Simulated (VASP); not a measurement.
The system is Br.

```
Br
1.0
     3.64772    0.00000    0.00000
    -1.82386    3.15901    0.00000
     0.00000    0.00000   11.76460
Br
4
Direct
  0.00000 0.00000 0.00000
  0.00000 0.00000 0.50000
  0.33333 0.66667 0.75000
  0.66667 0.33333 0.25000
```

```yaml
Program: VASP 6.6.1
Task: relaxation of cell and atoms
Functional: r2SCAN
Potentials_or_basis: VASP PAW PBE potentials, release 64 (Br)
Cutoff: 600 eV
k_mesh: 6 × 6 × 2
Occupations: gaussian, width 0.1 eV
Spin: no spin polarisation
```

At the start: pressure -4.2 GPa; volume 33.89 Å³/atom.

Problem. How do energy, volume and symmetry change on relaxing?

Solution. Over 27 steps the energy falls by 309.9 meV/atom and the volume is 28.02 Å³/atom (-17.3 %); space group P6_3/mmc (No. 194, to 0.1 Å) before and after.

The path:
```csv
step,energy change (eV),largest force (eV/Å),pressure (GPa),volume (Å³)
1,0.0000,0.0000,-4.17,135.57
2,-0.3856,0.0000,-2.98,118.97
3,-0.5355,0.0000,-0.58,106.69
4,-0.5392,0.0000,0.21,104.11
5,-0.5395,0.0000,0.02,104.69
6,-0.5435,0.0000,0.04,104.64
7,-0.5677,0.0000,0.16,104.45
8,-0.7107,0.0000,0.27,103.90
9,-1.0022,0.0000,1.54,102.10
10,-0.7099,0.0000,9.83,95.49
11,-1.0887,0.0000,4.53,99.44
12,-1.1028,0.0000,3.96,99.90
13,-1.1032,0.0000,3.97,99.91
14,-1.1044,0.0000,4.00,99.95
15,-1.1060,0.0000,4.06,100.03
16,-1.1074,0.0000,4.19,100.17
17,-1.1100,0.0000,4.13,100.27
18,-1.1177,0.0000,3.98,100.58
19,-1.1322,0.0000,3.69,101.21
20,-1.1582,0.0000,3.12,102.48
21,-1.1985,0.0000,2.08,105.03
22,-1.2369,0.0000,0.34,110.25
23,-1.2385,0.0000,-0.07,111.63
24,-1.2385,0.0000,-0.13,111.86
25,-1.2387,0.0000,-0.13,111.89
26,-1.2391,0.0000,-0.11,111.96
27,-1.2396,0.0000,-0.08,112.09
```

Final structure:
```
CELL_PARAMETERS angstrom
3.90525 0.00000 0.00000
-1.95262 3.38204 0.00000
0.00000 0.00000 8.48699
ATOMIC_POSITIONS crystal
Br 0.00000 0.00000 0.00000
Br 0.00000 0.00000 0.50000
Br 0.33333 0.66667 0.75000
Br 0.66667 0.33333 0.25000
```

Caveat: the volume moved by over 15 % at a fixed basis, so the end points are rough; the PAW data sets were made with another functional, which shifts forces and pressure a little.

The r2SCAN cell relaxation behind this (4 atoms in its input) needed 34 min on one MPI rank of Intel Xeon 6975P-C (Granite Rapids). Command: `mpirun -np 1 vasp_std > vasp.out`. The host was shared with other jobs.
